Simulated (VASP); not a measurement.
# YbSe2 (Fm-3m) in VASP: single point with PBEsol

Aim: the single point of YbSe2 with PBEsol.

Everything below comes from runs of VASP 6.6.1. Logs are shortened: lines on timing, memory, paths and dates and some standing lists are left out, and cuts for length are marked.

### Step 1. The cell of the first run

It takes space group Fm-3m (No. 225, cubic). The conventional cell has a = 6.681 Å, b = 6.681 Å, c = 6.681 Å, α = 90.00°, β = 90.00°, γ = 90.00°. Yb (site symmetry m-3m) has 8 Se at 2.89 Å within 3.8 Å. Se (site symmetry -43m) has 4 Yb at 2.89 Å and 6 Se at 3.34 Å within 3.8 Å.

### Step 2. Single point, PBEsol, collinear spin

POSCAR

```
YbSe2
1.0
    0.0000000000      3.3402948047      3.3402948047
    3.3402948047      0.0000000000      3.3402948047
    3.3402948047      3.3402948047      0.0000000000
Yb Se
1 2
Direct
    0.0000000000      0.0000000000      0.0000000000
    0.2500000000      0.2500000000      0.2500000000
    0.7500000000      0.7500000000      0.7500000000
```

INCAR.step1

```
SYSTEM = YbSe2
PREC = Accurate
ENCUT = 520
EDIFF = 1E-6
ISMEAR = 0
SIGMA = 0.05
LREAL = .False.
LASPH = .True.
NELM = 150
ALGO = Normal
ISIF = 2
LWAVE = .False.
LCHARG = .True.
ISPIN = 2
MAGMOM = 0.05 0 0
LMAXMIX = 6
GGA = PS
NBANDS = 29
```

KPOINTS.step1

```
regular mesh
0
Gamma
  8 8 8
  0 0 0
```

INCAR.step2

```
SYSTEM = YbSe2
PREC = Accurate
ENCUT = 520
EDIFF = 1E-6
ISMEAR = -5
SIGMA = 0.05
LREAL = .False.
LASPH = .True.
NELM = 150
ALGO = Normal
ISIF = 2
LWAVE = .False.
LCHARG = .False.
ISPIN = 2
MAGMOM = 0.05 0 0
LORBIT = 10
LMAXMIX = 6
GGA = PS
NEDOS = 2001
ICHARG = 11
```

KPOINTS.step2

```
regular mesh
0
Gamma
  12 12 12
  0 0 0
```

Potentials or basis: VASP PAW PBE potentials, release 64 (Yb, Se).

Run with:

```console
$ cat potpaw_PBE.64/Yb/POTCAR potpaw_PBE.64/Se/POTCAR > POTCAR
$ cp INCAR.step1 INCAR
$ cp KPOINTS.step1 KPOINTS
$ mpirun -np 1 vasp_std > vasp.out
$ cp INCAR.step2 INCAR
$ cp KPOINTS.step2 KPOINTS
$ mpirun -np 1 vasp_std > vasp.out
```

OUTCAR:

```text
SYSTEM = YbSe2
   PREC = Accurate
   ENCUT = 520
   EDIFF = 1E-6
   ISMEAR = -5
   LREAL = .False.
   LASPH = .True.
   NELM = 150
   ISIF = 2
   ISPIN = 2
   LORBIT = 10
   GGA = PS
   ICHARG = 11

 ion  position               nearest neighbor table
   1  0.000  0.000  0.000-   3 2.89   3 2.89   3 2.89   2 2.89   2 2.89   2 2.89   3 2.89   2 2.89

   2  0.250  0.250  0.250-   1 2.89   1 2.89   1 2.89   1 2.89
   3  0.750  0.750  0.750-   1 2.89   1 2.89   1 2.89   1 2.89

  LATTYP: Found a face centered cubic cell.
 ALAT       =     6.6805896094

  Lattice vectors:

 A1 = (   0.0000000000,   3.3402948047,   3.3402948047)
 A2 = (   3.3402948047,   0.0000000000,   3.3402948047)
 A3 = (   3.3402948047,   3.3402948047,   0.0000000000)

Analysis of symmetry for initial positions (statically):
=====================================================================
 Subroutine PRICEL returns:
 Original cell was already a primitive cell.

 Routine SETGRP: Setting up the symmetry group for a
 face centered cubic supercell.

 Subroutine GETGRP returns: Found 48 space group operations
 (whereof 48 operations were pure point group operations)
 out of a pool of 48 trial point group operations.

The static configuration has the point symmetry O_h .

Analysis of symmetry for dynamics (positions and initial velocities):
=====================================================================
 Subroutine PRICEL returns:
 Original cell was already a primitive cell.

 Routine SETGRP: Setting up the symmetry group for a
 face centered cubic supercell.

 Subroutine GETGRP returns: Found 48 space group operations
 (whereof 48 operations were pure point group operations)
 out of a pool of 48 trial point group operations.

The dynamic configuration has the point symmetry O_h .

Analysis of structural, dynamic, and magnetic symmetry:
=====================================================================
 Subroutine PRICEL returns:
 Original cell was already a primitive cell.

 Routine SETGRP: Setting up the symmetry group for a
 face centered cubic supercell.

 Subroutine GETGRP returns: Found 48 space group operations
 (whereof 48 operations were pure point group operations)
 out of a pool of 48 trial point group operations.

The overall configuration has the point symmetry O_h .

 Subroutine INISYM returns: Found 48 space group operations
 (whereof 48 operations are pure point group operations),
 and found     1 'primitive' translations

----------------------------------------------------------------------------------------

                                     Primitive cell

  volume of cell :      74.5391

  direct lattice vectors                    reciprocal lattice vectors
     0.000000000  3.340294805  3.340294805    -0.149687387  0.149687387  0.149687387
     3.340294805  0.000000000  3.340294805     0.149687387 -0.149687387  0.149687387
     3.340294805  3.340294805  0.000000000     0.149687387  0.149687387 -0.149687387

  length of vectors
     4.723890215  4.723890215  4.723890215     0.259266159  0.259266159  0.259266159

  position of ions in fractional coordinates (direct lattice)
     0.000000000  0.000000000  0.000000000
     0.250000000  0.250000000  0.250000000
     0.750000000  0.750000000  0.750000000

  ion indices of the primitive-cell ions
   primitive index   ion index
                 1           1
                 2           2
                 3           3

----------------------------------------------------------------------------------------

 KPOINTS: regular mesh

Automatic generation of k-mesh.
 Grid dimensions read from file:
 generate k-points for:   12   12   12

 Generating k-lattice:

  Cartesian coordinates                     Fractional coordinates (reciprocal lattice)
    -0.012473949  0.012473949  0.012473949     0.083333333  0.000000000  0.000000000
     0.012473949 -0.012473949  0.012473949     0.000000000  0.083333333  0.000000000
     0.012473949  0.012473949 -0.012473949     0.000000000  0.000000000  0.083333333

  Length of vectors
     0.021605513  0.021605513  0.021605513

  Shift w.r.t. Gamma in fractional coordinates (k-lattice)
     0.000000000  0.000000000  0.000000000

 TETIRR: Found    247 inequivalent tetrahedra from    10368

 Subroutine IBZKPT returns following result:
 ===========================================

 Found     72 irreducible k-points:

 Following reciprocal coordinates:
            Coordinates               Weight
  0.000000  0.000000  0.000000      1.000000
  0.083333  0.000000  0.000000      8.000000
  0.166667  0.000000  0.000000      8.000000
  0.250000  0.000000  0.000000      8.000000
  0.333333  0.000000  0.000000      8.000000
  0.416667  0.000000  0.000000      8.000000
[... 16 lines left out ...]
  0.500000  0.166667  0.000000     24.000000
 -0.416667  0.166667  0.000000     24.000000
 [... further k-points ...]
   k-points           NKPTS =     72   k-points in BZ     NKDIM =     72   number of bands    NBANDS=     22
   number of dos      NEDOS =   2001   number of ions     NIONS =      3
   total plane-waves  NPLWV =  46656
   dimension x,y,z NGX =    36 NGY =   36 NGZ =   36
   dimension x,y,z NGXF=    72 NGYF=   72 NGZF=   72
   ions per type =               1   2
   NGX,Y,Z   is equivalent  to a cutoff of  12.67, 12.67, 12.67 a.u.
   NGXF,Y,Z  is equivalent  to a cutoff of  25.34, 25.34, 25.34 a.u.
 SYSTEM =  YbSe2
   PREC   = accura    normal or accurate (medium, high low for compatibility)
   ISTART =      0    job   : 0-new  1-cont  2-samecut
   ICHARG =     11    charge: 1-file 2-atom 10-const
   ISPIN  =      2    spin polarized calculation?
   LNONCOLLINEAR =      F non collinear calculations
   LSORBIT =      F    spin-orbit coupling
   LASPH  =      T    aspherical Exc in radial PAW
   ENCUT  =  520.0 eV  38.22 Ry    6.18 a.u.   8.78  8.78  8.78*2*pi/ulx,y,z
   NELM   =    150;   NELMIN=  2; NELMDL=  0     # of ELM steps
   EDIFF  = 0.1E-05   stopping-criterion for ELM
   LREAL  =      F    real-space projection
   EDIFFG = 0.1E-04   stopping-criterion for IOM
   NSW    =      0    number of steps for IOM
   IBRION =     -1    ionic relax: 0-MD 1-quasi-New 2-CG
   NFREE  =      0    steps in history (QN), initial steepest desc. (CG)
   ISIF   =      2    stress and relaxation
   ISYM   =      2    0-nonsym 1-usesym 2-fastsym
   POTIM  = 0.5000    time-step for ionic-motion
   TEBEG  =    0.0;   TEEND  =   0.0 temperature during run
   PSTRESS=    0.0 pullay stress
   NELECT =      36.0000    total number of electrons
   NUPDOWN=      -1.0000    fix difference up-down
   EMIN   =  10.00;   EMAX   =-10.00  energy-range for DOS
   EFERMI =   0.00;   METHOD = LEGACY
   ISMEAR =    -5;   SIGMA  =   0.05  broadening in eV -4-tet -1-fermi 0-gaus
   EFERMI_NEDOS =   21; number of points for ismear=-14 and -15
   IALGO  =     38    algorithm
   IMIX   =      4    mixing-type and parameters
     AMIX     =   0.40;   BMIX     =  1.00
     AMIX_MAG =   1.60;   BMIX_MAG =  1.00
  volume/ion in A,a.u.               =      24.85       167.67
  Fermi-wavevector in a.u.,A,eV,Ry     =   1.284441  2.427242 22.446742  1.649789
  Thomas-Fermi vector in A             =   2.416635
   LORBIT       =     10    0 simple, 1 ext, 2 COOP (PROOUT), +10 PAW based schemes
   GGA     = PS    functional components
   LHFCALC =     F    Hartree Fock is set to
   AEXX    =    0.0000 exact exchange contribution
   IVDW    =     0    specifies the selected vdW correction
   LEPSILON=     F    determine dielectric tensor
   LRPA    =     F    only Hartree local field effects (RPA)
 spin polarized calculation
 Fermi weights with tetrahedron method with Bloechl corrections
  energy-cutoff  :      520.00
  volume of cell :       74.54
 maximum number of plane-waves:      2044

 number of electron      36.0000011 magnetization       0.0000922

 Free energy of the ion-electron system (eV)
  ---------------------------------------------------
  ext. energy  EPLUGINS =         0.00000000
  ---------------------------------------------------
  free energy    TOTEN  =       -14.97139241 eV

  energy without entropy =      -14.97139241  energy(sigma->0) =      -14.97139241

 E-fermi :   2.5073     XC(G=0): -10.0404

 val. band max:        2.5310611422   @ k =  -0.4167   0.4167   0.1667
 cond. band min:       2.5009880947   @ k =  -0.4167   0.1667   0.0000
 fundamental gap:     -0.0300730476
 Fermi energy:         2.5073009216

 spin component 1

 k-point     1 :       0.0000    0.0000    0.0000
  band No.  band energies     occupation
      1     -48.6816      1.00000
      2     -20.9024      1.00000
      3     -20.9024      1.00000
      4     -20.9024      1.00000
      5     -10.9123      1.00000
      6      -8.3782      1.00000
[... 14 lines left out ...]
     21       5.6775      0.00000
     22       6.9108      0.00000
[... 552 lines left out ...]
  band No.  band energies     occupation
      1     -48.6809      1.00000
      2     -20.9598      1.00000
      3     -20.9223      1.00000
      4     -20.9119      1.00000
      5      -9.7358      1.00000
      6      -9.4537      1.00000
[... 14 lines left out ...]
     21       6.7700      0.00000
     22       8.0138      0.00000

 [... further k-points ...]

 spin component 2

 k-point     1 :       0.0000    0.0000    0.0000
  band No.  band energies     occupation
      1     -48.6815      1.00000
      2     -20.9024      1.00000
      3     -20.9024      1.00000
      4     -20.9024      1.00000
      5     -10.9123      1.00000
      6      -8.3782      1.00000
[... 14 lines left out ...]
     21       5.6775      0.00000
     22       6.9110      0.00000
[... 552 lines left out ...]
  band No.  band energies     occupation
      1     -48.6809      1.00000
      2     -20.9598      1.00000
      3     -20.9223      1.00000
      4     -20.9119      1.00000
      5      -9.7358      1.00000
      6      -9.4537      1.00000
[... 14 lines left out ...]
     21       6.7701      0.00000
     22       8.0138      0.00000

 [... further k-points ...]
[... 5 lines left out ...]
  --------------------------------------------------------------------------------------
  -------------------------------------------------------------------------------------
  Total        3.4283975      3.4283975      3.4283975      0.0000000     -0.0000000      0.0000000
  in kB       73.6914951     73.6914951     73.6914951      0.0000000     -0.0000000      0.0000000
  external PRESSURE =      73.6914951 kB  Pullay stress =       0.0000000 kB

 VOLUME and BASIS-vectors are now :
 -----------------------------------------------------------------------------
  energy-cutoff  :      520.00
  volume of cell :       74.54
      direct lattice vectors                 reciprocal lattice vectors
     0.000000000  3.340294805  3.340294805    -0.149687387  0.149687387  0.149687387
     3.340294805  0.000000000  3.340294805     0.149687387 -0.149687387  0.149687387
     3.340294805  3.340294805  0.000000000     0.149687387  0.149687387 -0.149687387

 POSITION                                       TOTAL-FORCE (eV/Angst)
 -----------------------------------------------------------------------------------
      0.00000      0.00000      0.00000         0.000000      0.000000      0.000000
      1.67015      1.67015      1.67015        -0.000000     -0.000000     -0.000000
      5.01044      5.01044      5.01044         0.000000      0.000000      0.000000
 -----------------------------------------------------------------------------------
    total drift:                               -0.000000      0.000000      0.000000

  FREE ENERGIE OF THE ION-ELECTRON SYSTEM (eV)
  ---------------------------------------------------
  free  energy   TOTEN  =       -14.9713924129 eV

  energy  without entropy=      -14.9713924129  energy(sigma->0) =      -14.97139241

 total charge

# of ion       s       p       d       f       tot
--------------------------------------------------
    1        2.136   6.042   0.476  13.426  22.079
    2        1.475   2.324   0.023   0.000   3.822
    3        1.475   2.324   0.023   0.000   3.822
--------------------------------------------------
tot          5.087  10.689   0.522  13.426  29.724

 magnetization (x)

# of ion       s       p       d       f       tot
--------------------------------------------------
    1       -0.000   0.000   0.000   0.000   0.000
    2        0.000   0.000   0.000   0.000   0.000
    3        0.000   0.000   0.000   0.000   0.000
--------------------------------------------------
tot          0.000   0.000   0.000   0.000   0.000
```

It took 11 min on 1 thread of Intel Xeon Platinum 8259CL at 2.50GHz (Skylake/Cascade Lake), shared host; peak memory 0.38 GiB.

What came out:

- Net moment: 0.00 μB per cell
- Valence electrons inside the program's atomic spheres: Yb 22.08; Se 3.82

Caveat: the PAW data sets were made with another functional, which shifts forces and pressure a little; spin-orbit coupling is left out, which moves the levels of the heavy elements.
